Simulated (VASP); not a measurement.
# Na (I4/mmm) in VASP: further runs

The runs below take Na through single point, relaxation of cell and atoms, with PBEsol.

Program: VASP 6.6.1. These are calculated values, not measurements. Logs are shortened: lines on timing, memory, paths and dates and some standing lists are left out, and cuts for length are marked.

## Step 1: The cell of the first run

Symmetry: I4/mmm, No. 139, tetragonal system. Conventional cell: a = 3.381 Å, b = 3.381 Å, c = 3.182 Å, α = 90.00°, β = 90.00°, γ = 90.00°. Na (site symmetry 4/mmm) has 14 Na at 2.87 to 3.38 Å within 3.8 Å.

## Step 2: Single point, PBEsol

Input file INCAR:

```
SYSTEM = Na
  PREC = Accurate
  ENCUT = 500
  EDIFF = 1E-6
  ISMEAR = 0
  SIGMA = 0.1
  LREAL = .FALSE.
  LASPH = .TRUE.
  NELM = 120
  ALGO = Normal
  ISIF = 2
  LWAVE = .FALSE.
  LCHARG = .TRUE.
  GGA = PS
  LELF = .TRUE.
  LVHAR = .TRUE.
  NBANDS = 10
  GGA_COMPAT = .FALSE.
```

Input file KPOINTS:

```
Automatic mesh
0
G
  8 8 8
  0 0 0
```

Input file POSCAR:

```
Na
1.0
   -1.6904502239      1.6904502239      1.5909194068
    1.6904502239     -1.6904502239      1.5909194068
    1.6904502239      1.6904502239     -1.5909194068
Na
1
Direct
    0.0000000000      0.0000000000      0.0000000000
```

Potentials or basis: VASP PAW PBE potentials, release 64 (Na_pv).

On the command line:

```console
$ cat potpaw_PBE.64/Na_pv/POTCAR > POTCAR
$ mpirun -np 1 vasp_std > vasp.out
```

OUTCAR:

```text
SYSTEM = Na
   PREC = Accurate
   ENCUT = 500
   EDIFF = 1E-6
   ISMEAR = 0
   LREAL = .FALSE.
   LASPH = .TRUE.
   NELM = 120
   ISIF = 2
   GGA = PS

 ion  position               nearest neighbor table
   1  0.000  0.000  0.000-

  LATTYP: Found a body centered tetragonal cell.
 ALAT       =     3.3809004478
 C/A-ratio  =     0.9411217108

  Lattice vectors:

 A1 = (  -1.6904502239,   1.6904502239,   1.5909194068)
 A2 = (   1.6904502239,  -1.6904502239,   1.5909194068)
 A3 = (   1.6904502239,   1.6904502239,  -1.5909194068)

Analysis of symmetry for initial positions (statically):
=====================================================================
 Subroutine PRICEL returns:
 Original cell was already a primitive cell.

 Routine SETGRP: Setting up the symmetry group for a
 body centered tetragonal supercell.

 Subroutine GETGRP returns: Found 16 space group operations
 (whereof 16 operations were pure point group operations)
 out of a pool of 16 trial point group operations.

The static configuration has the point symmetry D_4h.

Analysis of symmetry for dynamics (positions and initial velocities):
=====================================================================
 Subroutine PRICEL returns:
 Original cell was already a primitive cell.

 Routine SETGRP: Setting up the symmetry group for a
 body centered tetragonal supercell.

 Subroutine GETGRP returns: Found 16 space group operations
 (whereof 16 operations were pure point group operations)
 out of a pool of 16 trial point group operations.

The dynamic configuration has the point symmetry D_4h.

 Subroutine INISYM returns: Found 16 space group operations
 (whereof 16 operations are pure point group operations),
 and found     1 'primitive' translations

----------------------------------------------------------------------------------------

                                     Primitive cell

  volume of cell :      18.1850

  direct lattice vectors                    reciprocal lattice vectors
    -1.690450224  1.690450224  1.590919407     0.000000000  0.295779191  0.314283676
     1.690450224 -1.690450224  1.590919407     0.295779191  0.000000000  0.314283676
     1.690450224  1.690450224 -1.590919407     0.295779191  0.295779191  0.000000000

  length of vectors
     2.871631675  2.871631675  2.871631675     0.431577987  0.431577987  0.418294944

  position of ions in fractional coordinates (direct lattice)
     0.000000000  0.000000000  0.000000000

  ion indices of the primitive-cell ions
   primitive index   ion index
                 1           1

----------------------------------------------------------------------------------------

 KPOINTS: Automatic mesh

Automatic generation of k-mesh.
 Grid dimensions read from file:
 generate k-points for:    8    8    8

 Generating k-lattice:

  Cartesian coordinates                     Fractional coordinates (reciprocal lattice)
     0.000000000  0.036972399  0.039285460     0.125000000  0.000000000 -0.000000000
     0.036972399  0.000000000  0.039285460     0.000000000  0.125000000 -0.000000000
     0.036972399  0.036972399  0.000000000     0.000000000  0.000000000  0.125000000

  Length of vectors
     0.053947248  0.053947248  0.052286868

  Shift w.r.t. Gamma in fractional coordinates (k-lattice)
     0.000000000  0.000000000  0.000000000

 Subroutine IBZKPT returns following result:
 ===========================================

 Found     59 irreducible k-points:

 Following reciprocal coordinates:
            Coordinates               Weight
  0.000000  0.000000  0.000000      1.000000
  0.125000  0.000000  0.000000      8.000000
  0.250000  0.000000  0.000000      8.000000
  0.375000  0.000000  0.000000      8.000000
  0.500000  0.000000  0.000000      4.000000
  0.125000  0.125000  0.000000      8.000000
[... 16 lines left out ...]
  0.250000  0.125000  0.125000     16.000000
  0.375000  0.125000  0.125000      8.000000
 [... further k-points ...]
   k-points           NKPTS =     59   k-points in BZ     NKDIM =     59   number of bands    NBANDS=     10
   number of dos      NEDOS =    301   number of ions     NIONS =      1
   total plane-waves  NPLWV =  13824
   dimension x,y,z NGX =    24 NGY =   24 NGZ =   24
   dimension x,y,z NGXF=    48 NGYF=   48 NGZF=   48
   ions per type =               1
   NGX,Y,Z   is equivalent  to a cutoff of  13.89, 13.89, 13.89 a.u.
   NGXF,Y,Z  is equivalent  to a cutoff of  27.79, 27.79, 27.79 a.u.
 SYSTEM =  Na
   PREC   = accura    normal or accurate (medium, high low for compatibility)
   ISTART =      0    job   : 0-new  1-cont  2-samecut
   ICHARG =      2    charge: 1-file 2-atom 10-const
   ISPIN  =      1    spin polarized calculation?
   LNONCOLLINEAR =      F non collinear calculations
   LSORBIT =      F    spin-orbit coupling
   LASPH  =      T    aspherical Exc in radial PAW
   ENCUT  =  500.0 eV  36.75 Ry    6.06 a.u.   5.24  5.24  5.24*2*pi/ulx,y,z
   NELM   =    120;   NELMIN=  2; NELMDL= -5     # of ELM steps
   EDIFF  = 0.1E-05   stopping-criterion for ELM
   LREAL  =      F    real-space projection
   EDIFFG = 0.1E-04   stopping-criterion for IOM
   NSW    =      0    number of steps for IOM
   IBRION =     -1    ionic relax: 0-MD 1-quasi-New 2-CG
   NFREE  =      0    steps in history (QN), initial steepest desc. (CG)
   ISIF   =      2    stress and relaxation
   ISYM   =      2    0-nonsym 1-usesym 2-fastsym
   POTIM  = 0.5000    time-step for ionic-motion
   TEBEG  =    0.0;   TEEND  =   0.0 temperature during run
   PSTRESS=    0.0 pullay stress
   NELECT =       7.0000    total number of electrons
   NUPDOWN=      -1.0000    fix difference up-down
   EMIN   =  10.00;   EMAX   =-10.00  energy-range for DOS
   EFERMI =   0.00;   METHOD = LEGACY
   ISMEAR =     0;   SIGMA  =   0.10  broadening in eV -4-tet -1-fermi 0-gaus
   EFERMI_NEDOS =   21; number of points for ismear=-14 and -15
   IALGO  =     38    algorithm
   IMIX   =      4    mixing-type and parameters
     AMIX     =   0.40;   BMIX     =  1.00
     AMIX_MAG =   1.60;   BMIX_MAG =  1.00
  volume/ion in A,a.u.               =      18.18       122.72
  Fermi-wavevector in a.u.,A,eV,Ry     =   1.190885  2.250447 19.295882  1.418207
  Thomas-Fermi vector in A             =   2.326960
   LORBIT       =      0    0 simple, 1 ext, 2 COOP (PROOUT), +10 PAW based schemes
   GGA     = PS    functional components
   LHFCALC =     F    Hartree Fock is set to
   AEXX    =    0.0000 exact exchange contribution
   IVDW    =     0    specifies the selected vdW correction
   LEPSILON=     F    determine dielectric tensor
   LRPA    =     F    only Hartree local field effects (RPA)
 non-spin polarized calculation
 Gauss-broadening in eV      SIGMA  =   0.10
  energy-cutoff  :      500.00
  volume of cell :       18.18
 maximum number of plane-waves:       472
 NGX is ok and might be reduce to    24
   NGX = 11   NGY = 11   NGZ = 11

 number of electron       7.0000004 magnetization

 Free energy of the ion-electron system (eV)
  ---------------------------------------------------
  ext. energy  EPLUGINS =         0.00000000
  ---------------------------------------------------
  free energy    TOTEN  =        -0.74591032 eV

  energy without entropy =       -0.74175239  energy(sigma->0) =       -0.74383135

 E-fermi :   3.4796     XC(G=0):  -8.7610

 val. band max:        3.2198811267   @ k =   0.5000   0.2500   0.0000
 cond. band min:       3.4827676393   @ k =  -0.3750   0.3750   0.2500
 fundamental gap:      0.2628865126
 Fermi energy:         3.4795694281

 k-point     1 :       0.0000    0.0000    0.0000
  band No.  band energies     occupation
      1     -21.3449      2.00000
      2     -21.3425      2.00000
      3     -21.3425      2.00000
      4      -1.7690      2.00000
      5      19.5103      0.00000
      6      21.0143      0.00000
      7      21.0143      0.00000
      8      21.3776      0.00000
      9      22.6480      0.00000
     10      22.6485      0.00000

 k-point     2 :       0.1250    0.0000    0.0000
  band No.  band energies     occupation
      1     -21.3985      2.00000
      2     -21.3582      2.00000
      3     -21.3454      2.00000
      4      -1.2946      2.00000
      5      17.0980      0.00000
      6      18.0646      0.00000
      7      19.9956      0.00000
      8      20.0425      0.00000
      9      21.7472      0.00000
     10      25.0241      0.00000

 k-point     3 :       0.2500    0.0000    0.0000
  band No.  band energies     occupation
      1     -21.5263      2.00000
      2     -21.3957      2.00000
      3     -21.3498      2.00000
      4       0.0755      2.00000
      5      12.4923      0.00000
      6      16.1111      0.00000
      7      18.5005      0.00000
      8      19.1651      0.00000
      9      21.4116      0.00000
     10      26.1050      0.00000

 k-point     4 :       0.3750    0.0000    0.0000
  band No.  band energies     occupation
      1     -21.6488      2.00000
      2     -21.4330      2.00000
      3     -21.3542      2.00000
      4       2.2134      2.00000
      5       8.4975      0.00000
      6      14.8647      0.00000
      7      17.5993      0.00000
      8      18.6286      0.00000
      9      20.6513      0.00000
     10      27.3392      0.00000
[... 222 lines left out ...]
 k-point    22 :       0.1250    0.1250    0.1250
  band No.  band energies     occupation
      1     -21.5749      2.00000
      2     -21.3918      2.00000
      3     -21.3787      2.00000
      4       0.8989      2.00000
      5      11.9671      0.00000
      6      12.5035      0.00000
      7      16.8202      0.00000
      8      23.2421      0.00000
      9      24.1096      0.00000
     10      25.4257      0.00000

 k-point    23 :       0.2500    0.1250    0.1250
  band No.  band energies     occupation
      1     -21.6314      2.00000
      2     -21.4441      2.00000
      3     -21.3979      2.00000
      4       2.9726      2.00000
      5       8.9457      0.00000
      6      10.9784      0.00000
      7      15.2652      0.00000
      8      23.1098      0.00000
      9      24.5862      0.00000
     10      28.1399      0.00000

 k-point    24 :       0.3750    0.1250    0.1250
  band No.  band energies     occupation
      1     -21.6454      2.00000
      2     -21.4776      2.00000
      3     -21.4026      2.00000
      4       5.2569      0.00000
      5       6.1861      0.00000
      6      10.6074      0.00000
      7      14.7540      0.00000
      8      22.8260      0.00000
      9      24.6414      0.00000
     10      28.8214      0.00000

 [... further k-points ...]

------------------------ aborting loop because EDIFF is reached ----------------------------------------

  FORCE on cell =-STRESS in cart. coord.  units (eV):
  Direction    XX          YY          ZZ          XY          YZ          ZX
  --------------------------------------------------------------------------------------
  -------------------------------------------------------------------------------------
  Total        2.2430478      2.2430478      2.2092879      0.0000000      0.0000000      0.0000000
  in kB      197.6224010    197.6224010    194.6480031      0.0000000      0.0000000      0.0000000
  external PRESSURE =     196.6309350 kB  Pullay stress =       0.0000000 kB

 VOLUME and BASIS-vectors are now :
 -----------------------------------------------------------------------------
  energy-cutoff  :      500.00
  volume of cell :       18.18
      direct lattice vectors                 reciprocal lattice vectors
    -1.690450224  1.690450224  1.590919407     0.000000000  0.295779191  0.314283676
     1.690450224 -1.690450224  1.590919407     0.295779191  0.000000000  0.314283676
     1.690450224  1.690450224 -1.590919407     0.295779191  0.295779191  0.000000000

 POSITION                                       TOTAL-FORCE (eV/Angst)
 -----------------------------------------------------------------------------------
      0.00000      0.00000      0.00000         0.000000     -0.000000      0.000000
 -----------------------------------------------------------------------------------
    total drift:                               -0.000000      0.000000      0.000000

  FREE ENERGIE OF THE ION-ELECTRON SYSTEM (eV)
  ---------------------------------------------------
  free  energy   TOTEN  =        -0.7459103199 eV

  energy  without entropy=       -0.7417523900  energy(sigma->0) =       -0.74383135
```

It took 9.6 s on 1 thread of AMD EPYC 7R13 (Zen 3), shared host; peak memory 0.1 GiB.

What came out:

| Property | Result |
| --- | --- |
| Free energy | -0.7459 eV |
| Pressure | 19.7 GPa |
| Band gap on the k mesh | zero (an odd number of electrons rules out a gap without spin polarisation) |

Stress tensor (GPa, compression positive):
```
19.76  0.00  0.00
 0.00 19.76  0.00
 0.00  0.00 19.46
```

Levels at points of the mesh, in eV from the Fermi level:
```tsv
k point	band 1	band 2	band 3	band 4	band 5	band 6	band 7	band 8
(0.00, 0.00, 0.00)	-24.82	-24.82	-24.82	-5.25	16.03	17.53	17.53	17.90
(0.50, 0.00, 0.00)	-25.18	-24.93	-24.84	1.14	2.01	10.96	13.83	14.97
(0.50, 0.50, 0.00)	-25.18	-24.92	-24.82	0.73	1.73	12.23	14.89	16.36
(0.50, 0.50, 0.50)	-25.06	-25.06	-25.03	5.02	5.84	7.43	7.43	9.15
```

Caveat: the cell stands under pressure; the PAW data sets were made with another functional, which shifts forces and pressure a little.

## Step 3: Relaxation of cell and atoms, PBEsol

Input file INCAR:

```
PREC = Accurate ; ENCUT = 500
EDIFF = 1E-7 ; ISMEAR = 0
SIGMA = 0.1 ; LREAL = F
LASPH = T ; NELM = 120
ALGO = Normal ; ISIF = 3
LWAVE = F ; LCHARG = F
GGA = PS ; IBRION = 2
NSW = 80 ; EDIFFG = -0.05
GGA_COMPAT = F ; NELMIN = 4
```

Input file KPOINTS:

```
Automatic mesh
0
Gamma
  8 8 8
```

POSCAR is that of step 2.

Potentials or basis: VASP PAW PBE potentials, release 64 (Na_pv).

On the command line:

```console
$ cat potpaw_PBE.64/Na_pv/POTCAR > POTCAR
$ mpirun -np 1 vasp_std > vasp.out
```

It took 25 s on 1 thread of AMD EPYC 7R13 (Zen 3), shared host; peak memory 0.1 GiB.

Results (log left out):

```
Free energy                           : -1.3713 eV
Relaxed volume                        : 36.60 Å³/atom
Relaxed cell                          : a = 3.626 Å, b = 3.626 Å, c = 3.626 Å, α = 107.79°, β = 107.79°, γ = 112.88°
Space group after relaxing (to 0.1 Å) : I4/mmm (No. 139)
Energy gained by relaxing             : 625.4 meV/atom
Ionic steps                           : 5
Pressure after relaxing               : 0.0 GPa
Band gap on the k mesh                : zero (an odd number of electrons rules out a gap without spin polarisation)
```

Stress tensor (GPa, compression positive):
```
-0.01  0.00  0.00
 0.00 -0.01  0.00
 0.00  0.00 -0.09
```

Step by step:
| step | energy change (eV) | largest force (eV/Å) | pressure (GPa) | volume (Å³) |
| --- | --- | --- | --- | --- |
| 1 | 0.0000 | 0.0000 | 19.87 | 18.18 |
| 2 | -0.4733 | 0.0000 | 5.84 | 24.79 |
| 3 | -0.5913 | 0.0000 | 1.97 | 30.00 |
| 4 | -0.6040 | 0.0000 | -1.11 | 42.50 |
| 5 | -0.6254 | 0.0000 | -0.03 | 36.60 |

Final structure:
```xyz
1
Lattice="-2.1366 2.1366 2.0046 2.1366 -2.1366 2.0046 2.1366 2.1366 -2.0046" Properties=species:S:1:pos:R:3 pbc="T T T"
Na    0.0000    0.0000    0.0000
```

Levels at points of the mesh, in eV from the Fermi level:
```tsv
k point	band 1	band 2	band 3	band 4	band 5	band 6	band 7
(0.00, 0.00, 0.00)	-24.80	-24.80	-24.80	-3.34	11.14	12.15	12.15
(0.50, 0.00, 0.00)	-24.84	-24.81	-24.80	0.80	1.31	7.96	8.95
(0.50, 0.50, 0.00)	-24.84	-24.81	-24.80	0.56	1.01	8.80	9.80
(0.50, 0.50, 0.50)	-24.83	-24.83	-24.82	4.23	4.53	4.53	4.70
```

Caveat: the volume moved by over 15 % at a fixed basis, so the end points are rough; the PAW data sets were made with another functional, which shifts forces and pressure a little.

The gap in the log of VASP goes by the Fermi energy; the results here count the filled bands.